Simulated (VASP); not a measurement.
# K4Mg3VF12 (P4/mmm) in VASP: single point with PBEsol

Aim: the single point of K4Mg3VF12 with PBEsol.

All numbers are computed with VASP 6.6.1; they aren't measurements. Logs are shortened: lines on timing, memory, paths and dates and some standing lists are left out, and cuts for length are marked.

### Step 1. The cell of the first run

The structure is tetragonal, space group P4/mmm (No. 123). Conventional cell: a = 5.642 Å, b = 5.642 Å, c = 7.979 Å, α = 90.00°, β = 90.00°, γ = 90.00°. Within 3.7 Å of K (site symmetry 2mm) lie 12 F at 2.81 to 2.83 Å and 6 Mg at 3.45 to 3.46 Å and 2 V at 3.46 Å. Within 2.7 Å of V (site symmetry 4/mmm) lie 6 F at 2.04 to 2.05 Å. Within 2.6 Å of Mg (site symmetry 4/mmm) lie 6 F at 1.94 to 2.00 Å. Within 2.6 Å of Mg (site symmetry 4/mmm) lie 6 F at 1.95 to 2.00 Å. Mg (site symmetry 4/mmm) has 6 F at 1.99 Å within 2.6 Å. Within 2.6 Å of F (site symmetry m2m) lie 1 Mg at 1.95 Å and 1 V at 2.04 Å. Within 2.6 Å of F (site symmetry m2m) lie 2 Mg at 1.99 to 2.00 Å. F (site symmetry 4mm) has 1 Mg at 1.94 Å and 1 V at 2.05 Å within 2.6 Å.

### Step 2. Single point, PBEsol

INCAR

```
ALGO = Normal ; EDIFF = 1E-6
ENCUT = 520 ; GGA = PS
ISIF = 2 ; ISMEAR = 0
LASPH = True ; LCHARG = False
LREAL = Auto ; LWAVE = False
NBANDS = 86 ; NELM = 60
PREC = Accurate ; SIGMA = 0.05
```

KPOINTS

```
k-points
0
Gamma
  3 3 2
```

POSCAR

```
K4Mg3VF12
1.0
    3.9897000000      3.9897000000      0.0000000000
   -3.9897000000      3.9897000000      0.0000000000
    0.0000000000      0.0000000000      7.9794000000
K V Mg F
4 1 3 12
Direct
    0.5000000000      0.0000000000      0.2512002981
    0.5000000000      0.0000000000      0.7487997019
    0.0000000000      0.5000000000      0.2512002981
    0.0000000000      0.5000000000      0.7487997019
    0.0000000000      0.0000000000      0.0000000000
    0.0000000000      0.0000000000      0.5000000000
    0.5000000000      0.5000000000      0.0000000000
    0.5000000000      0.5000000000      0.5000000000
    0.2562295092      0.7437704908      0.0000000000
    0.2502879233      0.7497120767      0.5000000000
    0.7437704908      0.2562295092      0.0000000000
    0.7497120767      0.2502879233      0.5000000000
    0.2562295092      0.2562295092      0.0000000000
    0.2502879233      0.2502879233      0.5000000000
    0.7437704908      0.7437704908      0.0000000000
    0.7497120767      0.7497120767      0.5000000000
    0.0000000000      0.0000000000      0.2567536721
    0.0000000000      0.0000000000      0.7432463279
    0.5000000000      0.5000000000      0.2510090051
    0.5000000000      0.5000000000      0.7489909949
```

Potentials or basis: VASP PAW PBE potentials, release 64 (K_sv, V_sv, Mg, F).

On the command line:

```console
cat potpaw_PBE.64/K_sv/POTCAR potpaw_PBE.64/V_sv/POTCAR potpaw_PBE.64/Mg/POTCAR potpaw_PBE.64/F/POTCAR > POTCAR
mpirun -np 1 vasp_std > vasp.out
```

OUTCAR:

```text
EDIFF = 1E-6
   ENCUT = 520
   GGA = PS
   ISIF = 2
   ISMEAR = 0
   LASPH = True
   LREAL = Auto
   NELM = 60
   PREC = Accurate

 ion  position               nearest neighbor table
   1  0.500  0.000  0.251-  10 2.81  12 2.81  14 2.81  16 2.81  19 2.82  19 2.82  17 2.82  17 2.82
                            13 2.83  11 2.83  15 2.83   9 2.83   8 3.45   6 3.45   6 3.45   8 3.45
   2  0.500  0.000  0.749-  10 2.81  12 2.81  14 2.81  16 2.81  20 2.82  20 2.82  18 2.82  18 2.82
                            13 2.83  11 2.83  15 2.83   9 2.83   8 3.45   6 3.45   6 3.45   8 3.45
   3  0.000  0.500  0.251-  10 2.81  12 2.81  14 2.81  16 2.81  19 2.82  19 2.82  17 2.82  17 2.82
                            13 2.83  11 2.83  15 2.83   9 2.83   6 3.45   6 3.45   8 3.45   8 3.45
   4  0.000  0.500  0.749-  10 2.81  12 2.81  14 2.81  16 2.81  20 2.82  20 2.82  18 2.82  18 2.82
                            13 2.83  11 2.83  15 2.83   9 2.83   6 3.45   6 3.45   8 3.45   8 3.45
   5  0.000  0.000  0.000-   9 2.04  11 2.04  13 2.04  15 2.04  17 2.05  18 2.05
   6  0.000  0.000  0.500-  17 1.94  18 1.94  14 2.00  16 2.00  10 2.00  12 2.00   3 3.45   4 3.45
                             1 3.45   2 3.45   3 3.45   4 3.45   1 3.45   2 3.45
   7  0.500  0.500  0.000-   9 1.95  11 1.95  13 1.95  15 1.95  19 2.00  20 2.00   3 3.46   4 3.46
                             1 3.46   2 3.46   1 3.46   2 3.46   3 3.46   4 3.46
   8  0.500  0.500  0.500-  19 1.99  20 1.99  14 1.99  16 1.99  10 1.99  12 1.99   3 3.45   4 3.45
                             1 3.45   2 3.45   1 3.45   2 3.45   3 3.45   4 3.45
   9  0.256  0.744  0.000-   7 1.95   5 2.04   3 2.83   4 2.83   1 2.83   2 2.83
  10  0.250  0.750  0.500-   8 1.99   6 2.00   3 2.81   4 2.81   1 2.81   2 2.81
  11  0.744  0.256  0.000-   7 1.95   5 2.04   3 2.83   4 2.83   1 2.83   2 2.83
  12  0.750  0.250  0.500-   8 1.99   6 2.00   3 2.81   4 2.81   1 2.81   2 2.81
  13  0.256  0.256  0.000-   7 1.95   5 2.04   3 2.83   4 2.83   1 2.83   2 2.83
  14  0.250  0.250  0.500-   8 1.99   6 2.00   3 2.81   4 2.81   1 2.81   2 2.81
  15  0.744  0.744  0.000-   7 1.95   5 2.04   3 2.83   4 2.83   1 2.83   2 2.83
  16  0.750  0.750  0.500-   8 1.99   6 2.00   3 2.81   4 2.81   1 2.81   2 2.81
  17  0.000  0.000  0.257-   6 1.94   5 2.05   1 2.82   3 2.82   3 2.82   1 2.82
  18  0.000  0.000  0.743-   6 1.94   5 2.05   2 2.82   4 2.82   4 2.82   2 2.82
  19  0.500  0.500  0.251-   8 1.99   7 2.00   1 2.82   3 2.82   1 2.82   3 2.82
  20  0.500  0.500  0.749-   8 1.99   7 2.00   2 2.82   4 2.82   2 2.82   4 2.82

  LATTYP: Found a simple tetragonal cell.
 ALAT       =     5.6422878498
 C/A-ratio  =     1.4142135624

  Lattice vectors:

 A1 = (   3.9897000000,   3.9897000000,   0.0000000000)
 A2 = (  -3.9897000000,   3.9897000000,   0.0000000000)
 A3 = (   0.0000000000,   0.0000000000,   7.9794000000)

Analysis of symmetry for initial positions (statically):
=====================================================================
 Subroutine PRICEL returns:
 Original cell was already a primitive cell.

 Routine SETGRP: Setting up the symmetry group for a
 simple tetragonal supercell.

 Subroutine GETGRP returns: Found 16 space group operations
 (whereof 16 operations were pure point group operations)
 out of a pool of 16 trial point group operations.

The static configuration has the point symmetry D_4h.

Analysis of symmetry for dynamics (positions and initial velocities):
=====================================================================
 Subroutine PRICEL returns:
 Original cell was already a primitive cell.

 Routine SETGRP: Setting up the symmetry group for a
 simple tetragonal supercell.

 Subroutine GETGRP returns: Found 16 space group operations
 (whereof 16 operations were pure point group operations)
 out of a pool of 16 trial point group operations.

The dynamic configuration has the point symmetry D_4h.

 Subroutine INISYM returns: Found 16 space group operations
 (whereof 16 operations are pure point group operations),
 and found     1 'primitive' translations

----------------------------------------------------------------------------------------

                                     Primitive cell

  volume of cell :     254.0275

  direct lattice vectors                    reciprocal lattice vectors
     3.989700000  3.989700000  0.000000000     0.125322706  0.125322706  0.000000000
    -3.989700000  3.989700000  0.000000000    -0.125322706  0.125322706  0.000000000
     0.000000000  0.000000000  7.979400000     0.000000000  0.000000000  0.125322706

  length of vectors
     5.642287850  5.642287850  7.979400000     0.177233070  0.177233070  0.125322706

  position of ions in fractional coordinates (direct lattice)
     0.500000000  0.000000000  0.251200298
     0.500000000  0.000000000  0.748799702
     0.000000000  0.500000000  0.251200298
     0.000000000  0.500000000  0.748799702
[... 52 lines left out ...]
    -0.041774235  0.041774235  0.000000000     0.000000000  0.333333333  0.000000000
     0.000000000  0.000000000  0.062661353     0.000000000  0.000000000  0.500000000

  Length of vectors
     0.059077690  0.059077690  0.062661353

  Shift w.r.t. Gamma in fractional coordinates (k-lattice)
     0.000000000  0.000000000  0.000000000

 Subroutine IBZKPT returns following result:
 ===========================================

 Found      6 irreducible k-points:

 Following reciprocal coordinates:
            Coordinates               Weight
  0.000000  0.000000  0.000000      1.000000
  0.333333  0.000000  0.000000      4.000000
  0.333333  0.333333  0.000000      4.000000
  0.000000  0.000000  0.500000      1.000000
  0.333333  0.000000  0.500000      4.000000
  0.333333  0.333333  0.500000      4.000000
   k-points           NKPTS =      6   k-points in BZ     NKDIM =      6   number of bands    NBANDS=     86
   number of dos      NEDOS =    301   number of ions     NIONS =     20
   total plane-waves  NPLWV = 105840
   dimension x,y,z NGX =    42 NGY =   42 NGZ =   60
   dimension x,y,z NGXF=    84 NGYF=   84 NGZF=  120
   ions per type =               4   1   3  12
   NGX,Y,Z   is equivalent  to a cutoff of  12.37, 12.37, 12.50 a.u.
   NGXF,Y,Z  is equivalent  to a cutoff of  24.75, 24.75, 25.00 a.u.
 SYSTEM =  unknown system
   PREC   = accura    normal or accurate (medium, high low for compatibility)
   ISTART =      0    job   : 0-new  1-cont  2-samecut
   ICHARG =      2    charge: 1-file 2-atom 10-const
   ISPIN  =      1    spin polarized calculation?
   LNONCOLLINEAR =      F non collinear calculations
   LSORBIT =      F    spin-orbit coupling
   LASPH  =      T    aspherical Exc in radial PAW
   ENCUT  =  520.0 eV  38.22 Ry    6.18 a.u.  10.49 10.49 14.84*2*pi/ulx,y,z
   NELM   =     60;   NELMIN=  2; NELMDL= -5     # of ELM steps
   EDIFF  = 0.1E-05   stopping-criterion for ELM
   LREAL  =      T    real-space projection
   EDIFFG = 0.1E-04   stopping-criterion for IOM
   NSW    =      0    number of steps for IOM
   IBRION =     -1    ionic relax: 0-MD 1-quasi-New 2-CG
   NFREE  =      0    steps in history (QN), initial steepest desc. (CG)
   ISIF   =      2    stress and relaxation
   ISYM   =      2    0-nonsym 1-usesym 2-fastsym
   POTIM  = 0.5000    time-step for ionic-motion
   TEBEG  =    0.0;   TEEND  =   0.0 temperature during run
   PSTRESS=    0.0 pullay stress
   NELECT =     139.0000    total number of electrons
   NUPDOWN=      -1.0000    fix difference up-down
   EMIN   =  10.00;   EMAX   =-10.00  energy-range for DOS
   EFERMI =   0.00;   METHOD = LEGACY
   ISMEAR =     0;   SIGMA  =   0.05  broadening in eV -4-tet -1-fermi 0-gaus
   EFERMI_NEDOS =   21; number of points for ismear=-14 and -15
   IALGO  =     38    algorithm
   IMIX   =      4    mixing-type and parameters
     AMIX     =   0.40;   BMIX     =  1.00
     AMIX_MAG =   1.60;   BMIX_MAG =  1.00
  volume/ion in A,a.u.               =      12.70        85.71
  Fermi-wavevector in a.u.,A,eV,Ry     =   1.339017  2.530376 24.394802  1.792967
  Thomas-Fermi vector in A             =   2.467442
   LORBIT       =      0    0 simple, 1 ext, 2 COOP (PROOUT), +10 PAW based schemes
   GGA     = PS    functional components
   LHFCALC =     F    Hartree Fock is set to
   AEXX    =    0.0000 exact exchange contribution
   IVDW    =     0    specifies the selected vdW correction
   LEPSILON=     F    determine dielectric tensor
   LRPA    =     F    only Hartree local field effects (RPA)
 non-spin polarized calculation
 Gauss-broadening in eV      SIGMA  =   0.05
  energy-cutoff  :      520.00
  volume of cell :      254.03
 maximum number of plane-waves:      6865
 NGX is ok and might be reduce to    42
   NGX = 21   NGY = 21   NGZ = 29

 number of electron     138.9999892 magnetization

 Free energy of the ion-electron system (eV)
  ---------------------------------------------------
  ext. energy  EPLUGINS =         0.00000000
  ---------------------------------------------------
  free energy    TOTEN  =      -103.45535802 eV

  energy without entropy =     -103.38374345  energy(sigma->0) =     -103.41955073

 E-fermi :   5.1246     XC(G=0): -10.0897

 val. band max:        5.1234289066   @ k =   0.3333   0.0000   0.5000
 cond. band min:       5.1267068147   @ k =   0.3333   0.0000   0.0000
 fundamental gap:      0.0032779081
 Fermi energy:         5.1245938006

 k-point     1 :       0.0000    0.0000    0.0000
  band No.  band energies     occupation
      1     -59.5610      2.00000
      2     -33.6498      2.00000
      3     -33.6498      2.00000
      4     -33.6360      2.00000
      5     -26.9326      2.00000
      6     -26.9023      2.00000
[... 493 lines left out ...]
     80       9.5654      0.00000
     81       9.6354      0.00000
 [bands above 81 left out]

------------------------ aborting loop because EDIFF is reached ----------------------------------------

  FORCE on cell =-STRESS in cart. coord.  units (eV):
  Direction    XX          YY          ZZ          XY          YZ          ZX
  --------------------------------------------------------------------------------------
  -------------------------------------------------------------------------------------
  Total        1.6985504      1.6985504      1.7298071      0.0000000     -0.0000000      0.0000000
  in kB       10.7129307     10.7129307     10.9100701      0.0000000     -0.0000000      0.0000000
  external PRESSURE =      10.7786439 kB  Pullay stress =       0.0000000 kB

 VOLUME and BASIS-vectors are now :
 -----------------------------------------------------------------------------
  energy-cutoff  :      520.00
  volume of cell :      254.03
      direct lattice vectors                 reciprocal lattice vectors
     3.989700000  3.989700000  0.000000000     0.125322706  0.125322706  0.000000000
    -3.989700000  3.989700000  0.000000000    -0.125322706  0.125322706  0.000000000
     0.000000000  0.000000000  7.979400000     0.000000000  0.000000000  0.125322706

 POSITION                                       TOTAL-FORCE (eV/Angst)
 -----------------------------------------------------------------------------------
      1.99485      1.99485      2.00443         0.000000      0.000000     -0.015442
      1.99485      1.99485      5.97497         0.000000      0.000000      0.015442
     -1.99485      1.99485      2.00443         0.000000      0.000000     -0.015442
     -1.99485      1.99485      5.97497         0.000000      0.000000      0.015442
      0.00000      0.00000      0.00000         0.000000      0.000000      0.000000
      0.00000      0.00000      3.98970         0.000000      0.000000      0.000000
[... 12 lines left out ...]
      0.00000      3.98970      2.00290        -0.000000      0.000000     -0.009773
      0.00000      3.98970      5.97650        -0.000000      0.000000      0.009773
 -----------------------------------------------------------------------------------
    total drift:                               -0.000000      0.000000     -0.000000

  FREE ENERGIE OF THE ION-ELECTRON SYSTEM (eV)
  ---------------------------------------------------
  free  energy   TOTEN  =      -103.4553580184 eV

  energy  without entropy=     -103.3837434477  energy(sigma->0) =     -103.41955073
```

Run time: 8.1 min. Hardware: 1 thread of Intel Xeon 8259CL, shared host; peak memory 0.37 GiB.

What came out:

| Property | Result |
| --- | --- |
| Free energy | -103.4554 eV |
| Pressure | 1.1 GPa |
| Largest force | 0.235 eV/Å |
| Band gap on the k mesh | zero (an odd number of electrons rules out a gap without spin polarisation) |

Forces in eV/Å, atoms in the order of the input:
```
K    0.000  0.000 -0.015
K    0.000  0.000  0.015
K    0.000  0.000 -0.015
K    0.000  0.000  0.015
V    0.000  0.000  0.000
Mg   0.000  0.000  0.000
Mg   0.000  0.000  0.000
Mg   0.000  0.000  0.000
F   -0.235  0.000  0.000
F   -0.004  0.000  0.000
F    0.235  0.000  0.000
F    0.004  0.000  0.000
F    0.000 -0.235  0.000
F    0.000 -0.004  0.000
F    0.000  0.235  0.000
F    0.000  0.004  0.000
F    0.000  0.000 -0.223
F    0.000  0.000  0.223
F    0.000  0.000 -0.010
F    0.000  0.000  0.010
```

Caveat: the k points lie up to 0.39 Å⁻¹ apart, too coarse for converged energies and pressures of a metal; the PAW data sets were made with another functional, which shifts forces and pressure a little; an odd number of electrons without spin polarisation forces a metal; a magnetic or distorted state may lie lower; the run has no spin polarisation; semilocal functionals often make such compounds metallic where correlation or magnetic order opens a gap, which also shifts bond lengths. With open d or f shells a metallic result of PBEsol can be an artefact of self-interaction; +U or a hybrid may open a gap.
